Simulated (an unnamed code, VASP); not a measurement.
Ba3AlN3: VASP beside the unnamed code

INCAR

```
PREC = Accurate ; ENCUT = 1000
EDIFF = 1E-8 ; ISMEAR = -1
SIGMA = 0.02 ; LREAL = False
LASPH = True ; NELM = 120
ALGO = Normal ; ISIF = 2
LWAVE = False ; LCHARG = False
GGA = PE ; LEFG = True
NBANDS = 61 ; GGA_COMPAT = False
```

The input KPOINTS:

```
regular mesh
0
Gamma
  4 4 5
```

File POSCAR:

```
Ba3AlN3
1.0
    8.3846860344      0.0000000000      0.0000000000
   -4.1923430172      7.2613511086      0.0000000000
    0.0000000000      0.0000000000      5.6099810000
Ba Al N
6 2 6
Direct
    0.9423350100      0.6367070100      0.2500000000
    0.6943720000      0.0576649900      0.2500000000
    0.3632929900      0.3056280000      0.2500000000
    0.0576649900      0.3632929900      0.7500000000
    0.3056280000      0.9423350100      0.7500000000
    0.6367070100      0.6943720000      0.7500000000
    0.6666666667      0.3333333333      0.7500000000
    0.3333333333      0.6666666667      0.2500000000
    0.8754090100      0.5657350100      0.7500000000
    0.6903260000      0.1245909900      0.7500000000
    0.4342649900      0.3096740000      0.7500000000
    0.1245909900      0.4342649900      0.2500000000
    0.3096740000      0.8754090100      0.2500000000
    0.5657350100      0.6903260000      0.2500000000
```

Input for the unnamed code:

```yaml
crystal:
  lattice:
    - [8.3846860344, 0.0, 0.0]
    - [-4.1923430172, 7.2613511086, 0.0]
    - [0.0, 0.0, 5.609981]
  atoms:
    - { symbol: Ba, position: [0.94233501, 0.63670701, 0.25] }
    - { symbol: Ba, position: [0.694372, 0.05766499, 0.25] }
    - { symbol: Ba, position: [0.36329299, 0.305628, 0.25] }
    - { symbol: Ba, position: [0.05766499, 0.36329299, 0.75] }
    - { symbol: Ba, position: [0.305628, 0.94233501, 0.75] }
    - { symbol: Ba, position: [0.63670701, 0.694372, 0.75] }
    - { symbol: Al, position: [0.6666666667, 0.3333333333, 0.75] }
    - { symbol: Al, position: [0.3333333333, 0.6666666667, 0.25] }
    - { symbol: "N", position: [0.87540901, 0.56573501, 0.75] }
    - { symbol: "N", position: [0.690326, 0.12459099, 0.75] }
    - { symbol: "N", position: [0.43426499, 0.309674, 0.75] }
    - { symbol: "N", position: [0.12459099, 0.43426499, 0.25] }
    - { symbol: "N", position: [0.309674, 0.87540901, 0.25] }
    - { symbol: "N", position: [0.56573501, 0.690326, 0.25] }
kpoints:
  mp_grid: { grid: [4, 4, 5] }
scf:
  occupations: { method: fermi_dirac, width: 0.02 }
hamiltonian:
  xc: pbe
  pseudopotentials: { kind: paw, frozen_core: stored }
output:
  forces: true
  stress: true
  populations: true
  efg: { quadrupole_moments_barn: { Ba: 0.236, Al: 0.1466, "N": 0.02044 } }
  write_density: true
  write_potential: true
  elf: true
  volumetric_format: npy
```

Alike in both runs: task electric field gradients; functional PBE; k mesh 4 × 4 × 5; occupations fermi-dirac, width 0.02 eV; no spin polarisation.

```csv
,VASP,unnamed code
version,VASP 6.6.1,unnamed code
potentials or method,"VASP PAW PBE potentials, release 64 (Ba_sv, Al, N_h)","plane-wave PAW, scalar-relativistic"
plane-wave cutoff (eV),1000,420
valence electrons in the cell,96,96
```

|  | VASP | unnamed code | unnamed code less VASP |
| --- | --- | --- | --- |
| rms of the force components (eV/Å) | 0.001 | 0.049 | +0.0480 |
| size of Vzz on the site where it differs most (V/Å²) | 178.1 | 168.1 | -9.99 |

Atom by atom the forces differ by 0.049 eV/Å (rms over components). The functional is the same, so the differences come from potentials, cutoffs and numerics.

Neither program's run includes spin-orbit coupling.

How long it took:

- unnamed code: 14 s of wall time on 1 thread of an Intel Xeon 6975P-C (Granite Rapids), started by `dft run input.yaml --threads 1 --pin off --max-ram 3072MiB --backend cpu --events-out ev --progress --plain --runs-dir out`.

Each time is that of a single run on a shared host, so it is rough. A run may also have computed things that aren't shown. The unnamed code was a development build.
